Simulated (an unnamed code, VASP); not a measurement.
**One calculation of MgSe, two programs**

```
CELL_PARAMETERS angstrom
0.00000 2.69586 2.69586
2.69586 0.00000 2.69586
2.69586 2.69586 0.00000
ATOMIC_POSITIONS crystal
Mg 0.00000 0.00000 0.00000
Se 0.50000 0.50000 0.50000
```

Alike in both runs: functional LDA; k mesh 8 × 8 × 8; occupations gaussian, width 0.02 eV; no spin polarisation.

The unnamed code relaxed the structure, and its values are those at the end. VASP's run is a single point on that final structure, the one shown.

|  | VASP | unnamed code |
| --- | --- | --- |
| version | VASP 6.6.1 | unnamed code |
| potentials or method | VASP PAW LDA potentials, release 64 (Mg, Se), cutoff 600 eV | scalar-relativistic, plane waves, PAW |
| valence electrons in the cell | 8 | 26 |

The unnamed code gave:

| Property | Result |
| --- | --- |
| gap on the k mesh at the Fermi level (eV) | 1.72 |
| least direct gap on the mesh (eV) | 2.60 |
| pressure (GPa) | 0.0 |

Q: Estimate VASP's values.

A: gap on the k mesh at the Fermi level (eV): 1.70; least direct gap on the mesh (eV): 2.62; pressure (GPa): -0.3.

LDA's correlation is that of Perdew and Zunger in VASP and of Perdew and Wang (1992) in the unnamed code. VASP's potentials hold 8 valence electrons a cell and the unnamed code's 26, so a difference there can come from the potentials and not from the codes.

How long it took:

|  | unnamed code | VASP |
| --- | --- | --- |
| wall time | 1.6 s | not given |
| run on | 4 threads | 1 core |
| processor | Intel Xeon Platinum 8488C (Sapphire Rapids) | Intel Xeon Platinum 8375C (Ice Lake) |
| launch command | `dft run input.yaml --threads 4 --pin off --max-ram 10240MiB --backend cpu --events-out ev --progress --plain --runs-dir out` | `mpirun -np 1 vasp_std > vasp.out` |

Each time is that of a single run on a host shared with other jobs, which can slow it. The unnamed code's time covers its whole relaxation, of 5 steps. The unnamed code was a development build. These times show the scale of the cost.
